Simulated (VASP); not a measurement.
# ZnS7 (P2) in VASP: relaxation of cell and atoms with PBE

Aim: the relaxation of cell and atoms of ZnS7 with PBE.

Everything below comes from runs of VASP 6.6.1. Logs are shortened: lines on timing, memory, paths and dates and some standing lists are left out, and cuts for length are marked.

### 1 The cell of the first run

The structure is monoclinic, space group P2 (No. 3). The conventional cell has a = 3.900 Å, b = 3.900 Å, c = 11.780 Å, α = 90.00°, β = 90.00°, γ = 90.00°. Within 3.0 Å of Zn (site symmetry 2) lie 2 S at 2.30 Å. Within 2.9 Å of S (site symmetry 1) lie 4 S at 2.06 to 2.90 Å. S (site symmetry 1) has 2 S at 2.06 Å within 2.7 Å. S (site symmetry 1) has 2 S at 2.06 to 2.73 Å and 1 Zn at 2.30 Å within 2.8 Å. S (site symmetry 2) has 2 S at 2.06 Å within 2.7 Å.

### 2 Relaxation of cell and atoms, PBE

INCAR reads:

```
ALGO     = Normal         # electronic algorithm
EDIFF    = 1E-6           # SCF threshold, eV
EDIFFG   = -0.08          # ionic threshold
ENCUT    = 600            # plane-wave cutoff, eV
GGA      = PE             # functional
IBRION   = 2              # ionic algorithm
ISIF     = 3              # what is computed and relaxed
ISMEAR   = 0              # smearing method
LASPH    = True           # aspherical terms in the spheres
LCHARG   = False          # write CHGCAR
LREAL    = False          # projectors in reciprocal space
LWAVE    = False          # write WAVECAR
NELM     = 60             # most SCF steps
NSW      = 36             # ionic steps
PREC     = Accurate       # precision mode
SIGMA    = 0.2            # smearing width, eV
```

KPOINTS reads:

```
k-points
0
Gamma
  4 4 2
```

POSCAR reads:

```
ZnS7
1.0
    3.9000000000      0.0000000000      0.0000000000
    0.0000000000      3.9000000000      0.0000000000
    0.0000000000      0.0000000000     11.7800000000
Zn S
1 7
Direct
    0.0000000000      0.6840000000      0.0000000000
    0.8960000000      0.4940000000      0.2793000000
    0.2590000000      0.6820000000      0.3896000000
    0.7860000000      0.8880000000      0.1689000000
    0.1040000000      0.4940000000      0.7207000000
    0.7410000000      0.6820000000      0.6104000000
    0.2140000000      0.8880000000      0.8311000000
    0.0000000000      0.0000000000      0.5000000000
```

Potentials or basis: VASP PAW PBE potentials, release 64 (Zn, S).

Command:

```bash
> cat potpaw_PBE.64/Zn/POTCAR potpaw_PBE.64/S/POTCAR > POTCAR
> mpirun -np 1 vasp_std > vasp.out
```

OUTCAR:

```text
EDIFF = 1E-6
   EDIFFG = -0.08
   ENCUT = 600
   GGA = PE
   IBRION = 2
   ISIF = 3
   ISMEAR = 0
   LASPH = True
   LREAL = False
   NELM = 60
   NSW = 36
   PREC = Accurate

 ion  position               nearest neighbor table
   1  0.000  0.684  0.000-   4 2.30   7 2.30
   2  0.896  0.494  0.279-   3 2.06   4 2.06   4 2.73
   3  0.259  0.682  0.390-   2 2.06   8 2.06
   4  0.786  0.888  0.169-   2 2.06   1 2.30   2 2.73
   5  0.104  0.494  0.721-   6 2.06   7 2.06   7 2.73
   6  0.741  0.682  0.610-   5 2.06   8 2.06
   7  0.214  0.888  0.831-   5 2.06   1 2.30   5 2.73
   8  0.000  0.000  0.500-   3 2.06   6 2.06

  LATTYP: Found a simple tetragonal cell.
 ALAT       =     3.9000000000
 C/A-ratio  =     3.0205128205

  Lattice vectors:

 A1 = (   3.9000000000,   0.0000000000,   0.0000000000)
 A2 = (   0.0000000000,   3.9000000000,   0.0000000000)
 A3 = (   0.0000000000,   0.0000000000,  11.7800000000)

Analysis of symmetry for initial positions (statically):
=====================================================================
 Subroutine PRICEL returns:
 Original cell was already a primitive cell.

 Routine SETGRP: Setting up the symmetry group for a
 simple tetragonal supercell.

 Subroutine GETGRP returns: Found  2 space group operations
 (whereof  2 operations were pure point group operations)
 out of a pool of 16 trial point group operations.

The static configuration has the point symmetry C_2 .

Analysis of symmetry for dynamics (positions and initial velocities):
=====================================================================
 Subroutine PRICEL returns:
 Original cell was already a primitive cell.

 Routine SETGRP: Setting up the symmetry group for a
 simple tetragonal supercell.

 Subroutine GETGRP returns: Found  2 space group operations
 (whereof  2 operations were pure point group operations)
 out of a pool of 16 trial point group operations.

The dynamic configuration has the point symmetry C_2 .

 Subroutine INISYM returns: Found  2 space group operations
 (whereof  2 operations are pure point group operations),
 and found     1 'primitive' translations

----------------------------------------------------------------------------------------

                                     Primitive cell

  volume of cell :     179.1738

  direct lattice vectors                    reciprocal lattice vectors
     3.900000000  0.000000000  0.000000000     0.256410256  0.000000000  0.000000000
     0.000000000  3.900000000  0.000000000     0.000000000  0.256410256  0.000000000
     0.000000000  0.000000000 11.780000000     0.000000000  0.000000000  0.084889643

  length of vectors
     3.900000000  3.900000000 11.780000000     0.256410256  0.256410256  0.084889643

  position of ions in fractional coordinates (direct lattice)
     0.000000000  0.684000000  0.000000000
     0.896000000  0.494000000  0.279300000
     0.259000000  0.682000000  0.389600000
     0.786000000  0.888000000  0.168900000
     0.104000000  0.494000000  0.720700000
     0.741000000  0.682000000  0.610400000
     0.214000000  0.888000000  0.831100000
     0.000000000  0.000000000  0.500000000

  ion indices of the primitive-cell ions
   primitive index   ion index
                 1           1
                 2           2
                 3           3
                 4           4
                 5           5
                 6           6
                 7           7
                 8           8

----------------------------------------------------------------------------------------

 KPOINTS: k-points

Automatic generation of k-mesh.
 Grid dimensions read from file:
 generate k-points for:    4    4    2

 Generating k-lattice:

  Cartesian coordinates                     Fractional coordinates (reciprocal lattice)
     0.064102564  0.000000000  0.000000000     0.250000000  0.000000000  0.000000000
     0.000000000  0.064102564  0.000000000     0.000000000  0.250000000  0.000000000
     0.000000000  0.000000000  0.042444822     0.000000000  0.000000000  0.500000000

  Length of vectors
     0.064102564  0.064102564  0.042444822

  Shift w.r.t. Gamma in fractional coordinates (k-lattice)
     0.000000000  0.000000000  0.000000000

 Subroutine IBZKPT returns following result:
 ===========================================

 Found     18 irreducible k-points:

 Following reciprocal coordinates:
            Coordinates               Weight
  0.000000  0.000000  0.000000      1.000000
  0.250000  0.000000  0.000000      2.000000
  0.000000  0.250000  0.000000      2.000000
  0.500000  0.000000  0.000000      1.000000
  0.000000  0.500000  0.000000      1.000000
  0.250000  0.250000  0.000000      4.000000
[... 10 lines left out ...]
 -0.250000  0.500000  0.500000      2.000000
  0.500000  0.500000  0.500000      1.000000
   k-points           NKPTS =     18   k-points in BZ     NKDIM =     18   number of bands    NBANDS=     32
   number of dos      NEDOS =    301   number of ions     NIONS =      8
   total plane-waves  NPLWV =  98304
   dimension x,y,z NGX =    32 NGY =   32 NGZ =   96
   dimension x,y,z NGXF=    64 NGYF=   64 NGZF=  192
   ions per type =               1   7
   NGX,Y,Z   is equivalent  to a cutoff of  13.64, 13.64, 13.55 a.u.
   NGXF,Y,Z  is equivalent  to a cutoff of  27.28, 27.28, 27.10 a.u.
 SYSTEM =  unknown system
   PREC   = accura    normal or accurate (medium, high low for compatibility)
   ISTART =      0    job   : 0-new  1-cont  2-samecut
   ICHARG =      2    charge: 1-file 2-atom 10-const
   ISPIN  =      1    spin polarized calculation?
   LNONCOLLINEAR =      F non collinear calculations
   LSORBIT =      F    spin-orbit coupling
   LASPH  =      T    aspherical Exc in radial PAW
   ENCUT  =  600.0 eV  44.10 Ry    6.64 a.u.   7.79  7.79 23.53*2*pi/ulx,y,z
   NELM   =     60;   NELMIN=  2; NELMDL= -5     # of ELM steps
   EDIFF  = 0.1E-05   stopping-criterion for ELM
   LREAL  =      F    real-space projection
   EDIFFG = -.8E-01   stopping-criterion for IOM
   NSW    =     36    number of steps for IOM
   IBRION =      2    ionic relax: 0-MD 1-quasi-New 2-CG
   NFREE  =      1    steps in history (QN), initial steepest desc. (CG)
   ISIF   =      3    stress and relaxation
   ISYM   =      2    0-nonsym 1-usesym 2-fastsym
   POTIM  = 0.5000    time-step for ionic-motion
   TEBEG  =    0.0;   TEEND  =   0.0 temperature during run
   PSTRESS=    0.0 pullay stress
   NELECT =      54.0000    total number of electrons
   NUPDOWN=      -1.0000    fix difference up-down
   EMIN   =  10.00;   EMAX   =-10.00  energy-range for DOS
   EFERMI =   0.00;   METHOD = LEGACY
   ISMEAR =     0;   SIGMA  =   0.20  broadening in eV -4-tet -1-fermi 0-gaus
   EFERMI_NEDOS =   21; number of points for ismear=-14 and -15
   IALGO  =     38    algorithm
   IMIX   =      4    mixing-type and parameters
     AMIX     =   0.40;   BMIX     =  1.00
     AMIX_MAG =   1.60;   BMIX_MAG =  1.00
  volume/ion in A,a.u.               =      22.40       151.14
  Fermi-wavevector in a.u.,A,eV,Ry     =   1.097610  2.074181 16.391577  1.204747
  Thomas-Fermi vector in A             =   2.233973
   LORBIT       =      0    0 simple, 1 ext, 2 COOP (PROOUT), +10 PAW based schemes
   GGA     = PE    functional components
   LHFCALC =     F    Hartree Fock is set to
   AEXX    =    0.0000 exact exchange contribution
   IVDW    =     0    specifies the selected vdW correction
   LEPSILON=     F    determine dielectric tensor
   LRPA    =     F    only Hartree local field effects (RPA)
 conjugate gradient relaxation of ions
 non-spin polarized calculation
 Gauss-broadening in eV      SIGMA  =   0.20
  energy-cutoff  :      600.00
  volume of cell :      179.17
 maximum number of plane-waves:      6016
   NGX = 15   NGY = 15   NGZ = 47

--------------------------------------- Ionic step        1  -------------------------------------------

 number of electron      53.9999992 magnetization

 Free energy of the ion-electron system (eV)
  ---------------------------------------------------
  ext. energy  EPLUGINS =         0.00000000
  ---------------------------------------------------
  free energy    TOTEN  =       -28.21883923 eV

  energy without entropy =      -28.21863172  energy(sigma->0) =      -28.21873547

------------------------ aborting loop because EDIFF is reached ----------------------------------------

  FORCE on cell =-STRESS in cart. coord.  units (eV):
  Direction    XX          YY          ZZ          XY          YZ          ZX
  --------------------------------------------------------------------------------------
  -------------------------------------------------------------------------------------
  Total        5.1223770      6.5397926      5.6332245      0.0000000      0.0000000     -0.7252404
  in kB       45.8044436     58.4790156     50.3724574      0.0000000      0.0000000     -6.4851204
  external PRESSURE =      51.5519722 kB  Pullay stress =       0.0000000 kB
[... 107 lines left out ...]
  FREE ENERGIE OF THE ION-ELECTRON SYSTEM (eV)
  ---------------------------------------------------
  free  energy   TOTEN  =       -29.0652944099 eV

  energy  without entropy=      -29.0652940692  energy(sigma->0) =      -29.06529424

[... ionic steps 4 to 32 ...]

--------------------------------------- Ionic step       33  -------------------------------------------

 number of electron      53.9999993 magnetization

------------------------ aborting loop because EDIFF is reached ----------------------------------------

  FORCE on cell =-STRESS in cart. coord.  units (eV):
  Direction    XX          YY          ZZ          XY          YZ          ZX
  --------------------------------------------------------------------------------------
  -------------------------------------------------------------------------------------
  Total       -0.1374874     -0.1839059     -0.1309205      0.0000000      0.0000000     -0.0399047
  in kB       -0.7997510     -1.0697633     -0.7615519      0.0000000      0.0000000     -0.2321216
  external PRESSURE =      -0.8770221 kB  Pullay stress =       0.0000000 kB
[... 69 lines left out ...]
  energy  without entropy=      -30.1928813742  energy(sigma->0) =      -30.19288137

--------------------------------------- Ionic step       35  -------------------------------------------

 number of electron      54.0000023 magnetization

 Free energy of the ion-electron system (eV)
  ---------------------------------------------------
  ext. energy  EPLUGINS =         0.00000000
  ---------------------------------------------------
  free energy    TOTEN  =       -30.19510952 eV

  energy without entropy =      -30.19510952  energy(sigma->0) =      -30.19510952

 E-fermi :   0.6900     XC(G=0):  -6.8451

 val. band max:       -0.1993490556   @ k =   0.0000   0.0000   0.0000
 cond. band min:       1.6576983455   @ k =   0.0000   0.0000   0.0000
 fundamental gap:      1.8570474012
 Fermi energy:         0.6899680120

 k-point     1 :       0.0000    0.0000    0.0000
  band No.  band energies     occupation
      1     -16.1215      2.00000
      2     -15.4585      2.00000
      3     -14.3615      2.00000
      4     -12.9716      2.00000
      5     -11.9622      2.00000
      6     -10.1422      2.00000
[... 654 lines left out ...]
  FREE ENERGIE OF THE ION-ELECTRON SYSTEM (eV)
  ---------------------------------------------------
  free  energy   TOTEN  =       -30.1951095237 eV

  energy  without entropy=      -30.1951095237  energy(sigma->0) =      -30.19510952

 reached required accuracy - stopping structural energy minimisation
```

It took 48 min on 1 thread of Intel Xeon Platinum 8259CL at 2.50GHz (Skylake/Cascade Lake), shared host; peak memory 0.37 GiB.

Results:

```
Free energy                           : -30.1951 eV
Relaxed volume                        : 34.32 Å³/atom
Relaxed cell                          : a = 4.639 Å, b = 5.232 Å, c = 11.354 Å, α = 90.00°, β = 94.89°, γ = 90.00°
Space group after relaxing (to 0.1 Å) : P2 (No. 3)
Energy gained by relaxing             : 247.0 meV/atom
Ionic steps                           : 35
Pressure after relaxing               : 0.1 GPa
Largest force after relaxing          : 0.071 eV/Å
Band gap on the k mesh                : 1.86 eV
```

Forces in eV/Å, atoms in the order of the input:
```
Zn   0.000  0.006  0.000
S   -0.057 -0.039 -0.018
S    0.037  0.002  0.023
S   -0.010  0.019  0.025
S    0.057 -0.039  0.018
S   -0.037  0.002 -0.023
S    0.010  0.019 -0.025
S    0.000  0.030  0.000
```

Step by step:
| step | energy change (eV) | largest force (eV/Å) | pressure (GPa) | volume (Å³) |
| --- | --- | --- | --- | --- |
| 1 | 0.0000 | 2.0531 | 5.16 | 179.17 |
| 2 | -0.7356 | 1.4466 | -0.19 | 198.51 |
| 3 | -0.8465 | 1.3250 | -2.22 | 210.00 |
| 4 | -1.3228 | 0.7238 | 0.72 | 213.80 |
| 5 | -1.3443 | 0.9455 | 1.58 | 214.71 |
| 6 | -1.5280 | 0.4576 | 0.93 | 224.45 |
| 7 | -1.5876 | 0.7477 | 0.56 | 237.80 |
| 8 | -1.7122 | 0.5612 | -0.41 | 250.67 |
| 9 | -1.7296 | 0.5667 | -0.88 | 258.57 |
| 10 | -1.8273 | 0.4468 | 0.02 | 260.93 |
| 11 | -1.8328 | 0.4474 | 0.31 | 261.57 |
| 12 | -1.8704 | 0.3574 | -0.09 | 265.08 |
| 13 | -1.8704 | 0.3550 | -0.09 | 265.06 |
| 14 | -1.8958 | 0.2480 | -0.07 | 265.91 |
| 15 | -1.9116 | 0.2575 | -0.06 | 267.04 |
| 16 | -1.9238 | 0.1481 | 0.20 | 266.93 |
| 17 | -1.9243 | 0.1929 | 0.26 | 266.90 |
| 18 | -1.9303 | 0.1542 | -0.07 | 268.99 |
| 19 | -1.9303 | 0.1516 | -0.06 | 268.92 |
| 20 | -1.9360 | 0.1181 | -0.07 | 269.38 |
| 21 | -1.9440 | 0.2124 | -0.10 | 270.72 |
| 22 | -1.9480 | 0.1357 | 0.01 | 270.72 |
| 23 | -1.9502 | 0.1475 | 0.17 | 270.70 |
| 24 | -1.9528 | 0.1014 | 0.08 | 271.43 |
| 25 | -1.9553 | 0.1307 | -0.12 | 273.63 |
| 26 | -1.9577 | 0.1402 | -0.11 | 273.97 |
| 27 | -1.9598 | 0.1703 | -0.07 | 274.68 |
| 28 | -1.9633 | 0.1146 | 0.01 | 274.58 |
| 29 | -1.9659 | 0.1261 | 0.13 | 274.42 |
| 30 | -1.9685 | 0.0942 | -0.05 | 275.28 |
| 31 | -1.9688 | 0.1339 | -0.14 | 275.72 |
| 32 | -1.9711 | 0.1254 | -0.12 | 275.63 |
| 33 | -1.9738 | 0.1079 | -0.09 | 275.43 |
| 34 | -1.9740 | 0.1145 | -0.07 | 275.36 |
| 35 | -1.9763 | 0.0714 | 0.08 | 274.58 |

Final structure:
```
Zn S
1.0
     4.63674    0.00000   -0.15302
     0.00000    5.23213    0.00000
    -0.59405    0.00000   11.33799
Zn S
1 7
Direct
  0.00000 0.76126 0.00000
  0.89587 0.53841 0.26942
  0.19436 0.72709 0.37926
  0.70533 0.78326 0.13967
  0.10413 0.53841 0.73058
  0.80564 0.72709 0.62074
  0.29467 0.78326 0.86033
  0.00000 0.95323 0.50000
```

Caveat: the volume moved by over 15 % at a fixed basis, so the end points are rough; the relaxation stopped at a loose force limit of 0.08 eV/Å, so its end isn't a converged minimum. A k mesh can miss the band edges.
